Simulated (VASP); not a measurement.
BiN:

```
Bi N
1.0
     1.77425   -2.79158    0.00000
     1.77425    2.79158    0.00000
     0.00000    0.00000    4.79729
Bi N
1 1
Direct
  0.00000 0.00000 0.50000
  0.00000 0.00000 0.00000
```

The cell was generated, and may not be a known phase.

```yaml
Program: VASP 6.6.1
Task: relaxation of cell and atoms
Functional: PBE
Potentials_or_basis: VASP PAW PBE potentials, release 64 (Bi_d, N)
Cutoff: 600 eV
k_mesh: 5 × 5 × 3
Occupations: gaussian, width 0.15 eV
Spin: no spin polarisation
```

At the start: pressure -3.3 GPa; volume 23.76 Å³/atom.

Where does the relaxation end?

Over 21 steps the energy falls by 240.0 meV/atom and the volume is 24.22 Å³/atom (+1.9 %); space group Cmmm (No. 65, to 0.1 Å) before, P6/mmm (No. 191, to 0.1 Å).

Step by step:
| step | energy change (eV) | largest force (eV/Å) | pressure (GPa) | volume (Å³) |
| --- | --- | --- | --- | --- |
| 1 | 0.0000 | 0.0000 | -3.35 | 47.52 |
| 2 | -0.1881 | 0.0000 | 1.21 | 44.08 |
| 3 | 0.0044 | 0.0000 | 20.85 | 38.95 |
| 4 | -0.2237 | 0.0000 | 2.00 | 43.31 |
| 5 | -0.2997 | 0.0000 | 6.25 | 41.14 |
| 6 | -0.2200 | 0.0000 | 13.41 | 41.89 |
| 7 | -0.3234 | 0.0000 | 8.08 | 41.40 |
| 8 | -0.4356 | 0.0000 | 2.47 | 44.76 |
| 9 | -0.4600 | 0.0000 | -0.16 | 47.06 |
| 10 | -0.4612 | 0.0000 | -0.75 | 47.68 |
| 11 | -0.4688 | 0.0000 | 0.42 | 48.26 |
| 12 | -0.4695 | 0.0000 | 0.15 | 48.14 |
| 13 | -0.4710 | 0.0000 | -0.03 | 48.30 |
| 14 | -0.4739 | 0.0000 | -0.52 | 48.79 |
| 15 | -0.4728 | 0.0000 | -1.38 | 49.75 |
| 16 | -0.4745 | 0.0000 | -0.84 | 49.14 |
| 17 | -0.4756 | 0.0000 | -0.67 | 49.07 |
| 18 | -0.4767 | 0.0000 | -0.33 | 48.93 |
| 19 | -0.4768 | 0.0000 | -0.20 | 48.88 |
| 20 | -0.4782 | 0.0000 | -0.23 | 48.73 |
| 21 | -0.4800 | 0.0000 | -0.26 | 48.44 |

Final structure:
```
Bi N
1.0
     1.84213   -3.18416    0.00000
     1.84213    3.18416    0.00000
     0.00000    0.00000    4.12913
Bi N
1 1
Direct
  0.00000 0.00000 0.50000
  0.00000 0.00000 0.00000
```

Caveat: the k points lie up to 0.51 Å⁻¹ apart in the final cell.

Run time: the PBE cell relaxation behind this (2 atoms in its input) took 3.9 min of wall time on one MPI rank of Intel Xeon 8481C. Launch command: `mpirun -np 1 vasp_std > vasp.out`. The host was shared with other jobs, which can slow a run.
